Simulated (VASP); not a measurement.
The system is K2Ti.

```
K Ti
1.0
     0.00000    4.45779    4.45779
     4.45779    0.00000    4.45779
     4.45779    4.45779    0.00000
K Ti
4 2
Direct
  0.62500 0.62500 0.62500
  0.12500 0.62500 0.62500
  0.62500 0.62500 0.12500
  0.62500 0.12500 0.62500
  0.00000 0.00000 0.00000
  0.25000 0.25000 0.25000
```

* Program: VASP 6.6.1
* Task: relaxation of cell and atoms
* Functional: PBE
* Potentials or basis: VASP PAW PBE potentials, release 64 (K_sv, Ti_sv)
* Cutoff: 600 eV
* k mesh: 4 × 4 × 4
* Occupations: gaussian, width 0.1 eV
* Spin: no spin polarisation

At the start: pressure 5.1 GPa; volume 29.53 Å³/atom.

How do energy, volume and symmetry change on relaxing?

Over 4 steps the energy falls by 129.0 meV/atom and the volume is 39.41 Å³/atom (+33.5 %); space group Fd-3m (No. 227, to 0.1 Å) before and after.

The path:
```csv
step,energy change (eV),largest force (eV/Å),pressure (GPa),volume (Å³)
1,0.0000,0.0000,5.12,177.17
2,-0.5589,0.0000,2.21,202.49
3,-0.7637,0.0000,0.39,229.43
4,-0.7742,0.0000,0.08,236.45
```

Final structure:
```
K Ti
1.0
     0.00000    4.90800    4.90800
     4.90800    0.00000    4.90800
     4.90800    4.90800    0.00000
K Ti
4 2
Cartesian
  6.1350 6.1350 6.1350
  6.1350 3.6810 3.6810
  3.6810 3.6810 6.1350
  3.6810 6.1350 3.6810
  0.0000 0.0000 0.0000
  2.4540 2.4540 2.4540
```

Caveat: the volume moved by over 15 % at a fixed basis, so the end points are rough.

Cost: the PBE cell relaxation behind this (6 atoms in its input) took 5 min (wall time) on one MPI rank of Intel Xeon 6975P-C (Granite Rapids). Command: `mpirun -np 1 vasp_std > vasp.out`. The host was shared with other jobs, which can slow a run.
